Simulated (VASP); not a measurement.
# Zn2Si3N (P4/mmm) in VASP: relaxation of cell and atoms with PBE

Aim: the relaxation of cell and atoms of Zn2Si3N with PBE.

All numbers are computed with VASP 6.6.1; they aren't measurements. Logs are shortened: lines on timing, memory, paths and dates and some standing lists are left out, and cuts for length are marked.

### 1 The cell of the first run

The structure is tetragonal, space group P4/mmm (No. 123). The conventional cell has a = 5.098 Å, b = 5.098 Å, c = 4.177 Å, α = 90.00°, β = 90.00°, γ = 90.00°. Within 3.4 Å of Zn (site symmetry mmm) lie 8 Si at 2.55 to 3.30 Å and 4 N at 3.30 Å. Within 2.8 Å of Si (site symmetry 4/mmm) lie 2 Si at 2.09 Å. Si (site symmetry 4/mmm) has 2 Si at 2.09 Å and 4 Zn at 2.55 Å within 2.8 Å. Within 2.8 Å of Si (site symmetry 4/mmm) lie 2 N at 2.09 Å and 4 Zn at 2.55 Å. Within 2.8 Å of N (site symmetry 4/mmm) lie 2 Si at 2.09 Å.

The cell was generated, and may not be a known phase.

### 2 Relaxation of cell and atoms, PBE

Input file INCAR:

```
SYSTEM = Zn2Si3N
PREC = Accurate
ENCUT = 600
EDIFF = 1E-6
ISMEAR = 0
SIGMA = 0.1
LREAL = .False.
LASPH = .True.
NELM = 80
ALGO = Normal
ISIF = 3
LWAVE = .False.
LCHARG = .False.
GGA = PE
IBRION = 2
NSW = 100
EDIFFG = -0.01
```

Input file KPOINTS:

```
regular mesh
0
Gamma
  8 8 10
  0 0 0
```

Input file POSCAR:

```
Zn2Si3N
1.0
    5.0977961484      0.0000000000      0.0000000000
    0.0000000000      5.0977961484      0.0000000000
    0.0000000000      0.0000000000      4.1765195953
Zn Si N
2 3 1
Direct
    0.5000000000      0.0000000000      0.0000000000
    0.0000000000      0.5000000000      0.0000000000
    0.5000000000      0.5000000000      0.5000000000
    0.5000000000      0.5000000000      0.0000000000
    0.0000000000      0.0000000000      0.0000000000
    0.0000000000      0.0000000000      0.5000000000
```

Potentials or basis: VASP PAW PBE potentials, release 64 (Zn, Si, N).

Started as:

```bash
$ cat potpaw_PBE.64/Zn/POTCAR potpaw_PBE.64/Si/POTCAR potpaw_PBE.64/N/POTCAR > POTCAR
$ mpirun -np 1 vasp_std > vasp.out
```

OUTCAR:

```text
SYSTEM = Zn2Si3N
   PREC = Accurate
   ENCUT = 600
   EDIFF = 1E-6
   ISMEAR = 0
   LREAL = .False.
   LASPH = .True.
   NELM = 80
   ISIF = 3
   GGA = PE
   IBRION = 2
   NSW = 100
   EDIFFG = -0.01

 ion  position               nearest neighbor table
   1  0.500  0.000  0.000-   4 2.55   5 2.55   4 2.55   5 2.55
   2  0.000  0.500  0.000-   4 2.55   5 2.55   5 2.55   4 2.55
   3  0.500  0.500  0.500-   4 2.09   4 2.09
   4  0.500  0.500  0.000-   3 2.09   3 2.09   1 2.55   2 2.55   1 2.55   2 2.55
   5  0.000  0.000  0.000-   6 2.09   6 2.09   1 2.55   2 2.55   2 2.55   1 2.55
   6  0.000  0.000  0.500-   5 2.09   5 2.09

  LATTYP: Found a simple tetragonal cell.
 ALAT       =     5.0977961484
 C/A-ratio  =     0.8192794442

  Lattice vectors:

 A1 = (   5.0977961484,   0.0000000000,   0.0000000000)
 A2 = (   0.0000000000,   5.0977961484,   0.0000000000)
 A3 = (   0.0000000000,   0.0000000000,   4.1765195953)

Analysis of symmetry for initial positions (statically):
=====================================================================
 Subroutine PRICEL returns:
 Original cell was already a primitive cell.

 Routine SETGRP: Setting up the symmetry group for a
 simple tetragonal supercell.

 Subroutine GETGRP returns: Found 16 space group operations
 (whereof 16 operations were pure point group operations)
 out of a pool of 16 trial point group operations.

The static configuration has the point symmetry D_4h.

Analysis of symmetry for dynamics (positions and initial velocities):
=====================================================================
 Subroutine PRICEL returns:
 Original cell was already a primitive cell.

 Routine SETGRP: Setting up the symmetry group for a
 simple tetragonal supercell.

 Subroutine GETGRP returns: Found 16 space group operations
 (whereof 16 operations were pure point group operations)
 out of a pool of 16 trial point group operations.

The dynamic configuration has the point symmetry D_4h.

 Subroutine INISYM returns: Found 16 space group operations
 (whereof 16 operations are pure point group operations),
 and found     1 'primitive' translations

----------------------------------------------------------------------------------------

                                     Primitive cell

  volume of cell :     108.5374

  direct lattice vectors                    reciprocal lattice vectors
     5.097796148  0.000000000  0.000000000     0.196163199  0.000000000  0.000000000
     0.000000000  5.097796148  0.000000000     0.000000000  0.196163199  0.000000000
     0.000000000  0.000000000  4.176519595     0.000000000  0.000000000  0.239433810

  length of vectors
     5.097796148  5.097796148  4.176519595     0.196163199  0.196163199  0.239433810

  position of ions in fractional coordinates (direct lattice)
     0.500000000  0.000000000  0.000000000
     0.000000000  0.500000000  0.000000000
     0.500000000  0.500000000  0.500000000
     0.500000000  0.500000000  0.000000000
     0.000000000  0.000000000  0.000000000
     0.000000000  0.000000000  0.500000000

  ion indices of the primitive-cell ions
   primitive index   ion index
                 1           1
                 2           2
                 3           3
                 4           4
                 5           5
                 6           6

----------------------------------------------------------------------------------------

 KPOINTS: regular mesh

Automatic generation of k-mesh.
 Grid dimensions read from file:
 generate k-points for:    8    8   10

 Generating k-lattice:

  Cartesian coordinates                     Fractional coordinates (reciprocal lattice)
     0.024520400  0.000000000  0.000000000     0.125000000  0.000000000  0.000000000
     0.000000000  0.024520400  0.000000000     0.000000000  0.125000000  0.000000000
     0.000000000  0.000000000  0.023943381     0.000000000  0.000000000  0.100000000

  Length of vectors
     0.024520400  0.024520400  0.023943381

  Shift w.r.t. Gamma in fractional coordinates (k-lattice)
     0.000000000  0.000000000  0.000000000

 Subroutine IBZKPT returns following result:
 ===========================================

 Found     90 irreducible k-points:

 Following reciprocal coordinates:
            Coordinates               Weight
  0.000000  0.000000  0.000000      1.000000
  0.125000  0.000000  0.000000      4.000000
  0.250000  0.000000  0.000000      4.000000
  0.375000  0.000000  0.000000      4.000000
  0.500000  0.000000  0.000000      2.000000
  0.125000  0.125000  0.000000      4.000000
[... 16 lines left out ...]
  0.375000  0.125000  0.100000     16.000000
  0.500000  0.125000  0.100000      8.000000
 [... further k-points ...]
   k-points           NKPTS =     90   k-points in BZ     NKDIM =     90   number of bands    NBANDS=     24
   number of dos      NEDOS =    301   number of ions     NIONS =      6
   total plane-waves  NPLWV =  63504
   dimension x,y,z NGX =    42 NGY =   42 NGZ =   36
   dimension x,y,z NGXF=    84 NGYF=   84 NGZF=   72
   ions per type =               2   3   1
   NGX,Y,Z   is equivalent  to a cutoff of  13.70, 13.70, 14.33 a.u.
   NGXF,Y,Z  is equivalent  to a cutoff of  27.39, 27.39, 28.66 a.u.
 SYSTEM =  Zn2Si3N
   PREC   = accura    normal or accurate (medium, high low for compatibility)
   ISTART =      0    job   : 0-new  1-cont  2-samecut
   ICHARG =      2    charge: 1-file 2-atom 10-const
   ISPIN  =      1    spin polarized calculation?
   LNONCOLLINEAR =      F non collinear calculations
   LSORBIT =      F    spin-orbit coupling
   LASPH  =      T    aspherical Exc in radial PAW
   ENCUT  =  600.0 eV  44.10 Ry    6.64 a.u.  10.18 10.18  8.34*2*pi/ulx,y,z
   NELM   =     80;   NELMIN=  2; NELMDL= -5     # of ELM steps
   EDIFF  = 0.1E-05   stopping-criterion for ELM
   LREAL  =      F    real-space projection
   EDIFFG = -.1E-01   stopping-criterion for IOM
   NSW    =    100    number of steps for IOM
   IBRION =      2    ionic relax: 0-MD 1-quasi-New 2-CG
   NFREE  =      1    steps in history (QN), initial steepest desc. (CG)
   ISIF   =      3    stress and relaxation
   ISYM   =      2    0-nonsym 1-usesym 2-fastsym
   POTIM  = 0.5000    time-step for ionic-motion
   TEBEG  =    0.0;   TEEND  =   0.0 temperature during run
   PSTRESS=    0.0 pullay stress
   NELECT =      41.0000    total number of electrons
   NUPDOWN=      -1.0000    fix difference up-down
   EMIN   =  10.00;   EMAX   =-10.00  energy-range for DOS
   EFERMI =   0.00;   METHOD = LEGACY
   ISMEAR =     0;   SIGMA  =   0.10  broadening in eV -4-tet -1-fermi 0-gaus
   EFERMI_NEDOS =   21; number of points for ismear=-14 and -15
   IALGO  =     38    algorithm
   IMIX   =      4    mixing-type and parameters
     AMIX     =   0.40;   BMIX     =  1.00
     AMIX_MAG =   1.60;   BMIX_MAG =  1.00
  volume/ion in A,a.u.               =      18.09       122.07
  Fermi-wavevector in a.u.,A,eV,Ry     =   1.183431  2.236360 19.055083  1.400509
  Thomas-Fermi vector in A             =   2.319666
   LORBIT       =      0    0 simple, 1 ext, 2 COOP (PROOUT), +10 PAW based schemes
   GGA     = PE    functional components
   LHFCALC =     F    Hartree Fock is set to
   AEXX    =    0.0000 exact exchange contribution
   IVDW    =     0    specifies the selected vdW correction
   LEPSILON=     F    determine dielectric tensor
   LRPA    =     F    only Hartree local field effects (RPA)
 conjugate gradient relaxation of ions
 non-spin polarized calculation
 Gauss-broadening in eV      SIGMA  =   0.10
  energy-cutoff  :      600.00
  volume of cell :      108.54
 maximum number of plane-waves:      3648
 NGX is ok and might be reduce to    42

--------------------------------------- Ionic step        1  -------------------------------------------

 number of electron      40.9999976 magnetization

 Free energy of the ion-electron system (eV)
  ---------------------------------------------------
  ext. energy  EPLUGINS =         0.00000000
  ---------------------------------------------------
  free energy    TOTEN  =       -20.63380853 eV

  energy without entropy =      -20.61571442  energy(sigma->0) =      -20.62476148

------------------------ aborting loop because EDIFF is reached ----------------------------------------

  FORCE on cell =-STRESS in cart. coord.  units (eV):
  Direction    XX          YY          ZZ          XY          YZ          ZX
  --------------------------------------------------------------------------------------
  -------------------------------------------------------------------------------------
  Total       -0.3787861     -0.3787861      0.6986097      0.0000000     -0.0000000      0.0000000
  in kB       -5.5914598     -5.5914598     10.3125416      0.0000000     -0.0000000      0.0000000
  external PRESSURE =      -0.2901260 kB  Pullay stress =       0.0000000 kB
[... 105 lines left out ...]
  energy  without entropy=      -20.6203233586  energy(sigma->0) =      -20.62892429

--------------------------------------- Ionic step        4  -------------------------------------------

 number of electron      40.9999979 magnetization

 Free energy of the ion-electron system (eV)
  ---------------------------------------------------
  ext. energy  EPLUGINS =         0.00000000
  ---------------------------------------------------
  free energy    TOTEN  =       -20.63802804 eV

  energy without entropy =      -20.62094711  energy(sigma->0) =      -20.62948758

 E-fermi :   3.7720     XC(G=0):  -9.8649

 val. band max:        3.7572806015   @ k =   0.3750   0.3750   0.5000
 cond. band min:       3.7875434162   @ k =   0.5000   0.0000   0.3000
 fundamental gap:      0.0302628147
 Fermi energy:         3.7719876547

 k-point     1 :       0.0000    0.0000    0.0000
  band No.  band energies     occupation
      1      -9.6791      2.00000
      2      -7.4885      2.00000
      3      -3.9942      2.00000
      4      -3.5175      2.00000
      5      -3.4330      2.00000
      6      -3.3534      2.00000
[... 637 lines left out ...]
     23       5.9385      0.00000
     24       6.5773      0.00000

 [... further k-points ...]

------------------------ aborting loop because EDIFF is reached ----------------------------------------

  FORCE on cell =-STRESS in cart. coord.  units (eV):
  Direction    XX          YY          ZZ          XY          YZ          ZX
  --------------------------------------------------------------------------------------
  -------------------------------------------------------------------------------------
  Total        0.0083781      0.0083781      0.0107506      0.0000000     -0.0000000      0.0000000
  in kB        0.1243778      0.1243778      0.1595990      0.0000000     -0.0000000      0.0000000
  external PRESSURE =       0.1361182 kB  Pullay stress =       0.0000000 kB
[... 21 lines left out ...]
  FREE ENERGIE OF THE ION-ELECTRON SYSTEM (eV)
  ---------------------------------------------------
  free  energy   TOTEN  =       -20.6380280399 eV

  energy  without entropy=      -20.6209471126  energy(sigma->0) =      -20.62948758

 reached required accuracy - stopping structural energy minimisation
```

Run time: 7 min. Hardware: 1 thread of Intel Xeon 6975P-C (Granite Rapids), shared host; peak memory 0.43 GiB.

What came out:

```yaml
Free_energy: -20.6380 eV
Relaxed_volume: 17.99 Å³/atom
Relaxed_cell: a = 5.069 Å, b = 5.069 Å, c = 4.201 Å, α = 90.00°, β = 90.00°, γ = 90.00°
Space_group_after_relaxing_to_0.1_Å: P4/mmm (No. 123)
Energy_gained_by_relaxing: 0.7 meV/atom
Ionic_steps: 4
Pressure_after_relaxing: 0.0 GPa
Band_gap_on_the_k_mesh: zero (an odd number of electrons rules out a gap without spin polarisation)
```

Step by step:
| step | energy change (eV) | largest force (eV/Å) | pressure (GPa) | volume (Å³) |
| --- | --- | --- | --- | --- |
| 1 | 0.0000 | 0.0000 | -0.03 | 108.54 |
| 2 | -0.0036 | 0.0000 | -0.26 | 108.48 |
| 3 | -0.0037 | 0.0000 | -0.30 | 108.47 |
| 4 | -0.0042 | 0.0000 | 0.01 | 107.92 |

Final structure:
```
Zn Si N
1.0
     5.06868    0.00000    0.00000
     0.00000    5.06868    0.00000
     0.00000    0.00000    4.20072
Zn Si N
2 3 1
Direct
  0.50000 0.00000 0.00000
  0.00000 0.50000 0.00000
  0.50000 0.50000 0.50000
  0.50000 0.50000 0.00000
  0.00000 0.00000 0.00000
  0.00000 0.00000 0.50000
```

Levels at points of the mesh, in eV from the Fermi level:
```csv
k point,band 17,band 18,band 19,band 20,band 21,band 22,band 23,band 24
"(0.00, 0.00, 0.00)",-3.89,-2.36,-1.44,-1.44,-0.89,1.38,1.38,1.66
"(0.50, 0.00, 0.00)",-3.43,-2.96,-2.60,-1.60,0.66,1.30,2.45,3.41
"(0.50, 0.50, 0.00)",-4.01,-1.71,-0.57,-0.57,1.34,1.34,2.83,2.83
"(0.00, 0.00, 0.50)",-1.58,-1.58,-1.57,-0.58,0.42,0.42,0.49,0.49
"(0.50, 0.00, 0.50)",-2.28,-1.66,-1.54,-1.45,-1.18,-0.20,1.41,3.65
"(0.50, 0.50, 0.50)",-2.85,-2.85,0.27,0.41,0.41,2.58,2.58,3.07
```

Caveat: an odd number of electrons without spin polarisation forces a metal; a magnetic or distorted state may lie lower.

The gap in the log of VASP goes by the Fermi energy; the results here count the filled bands.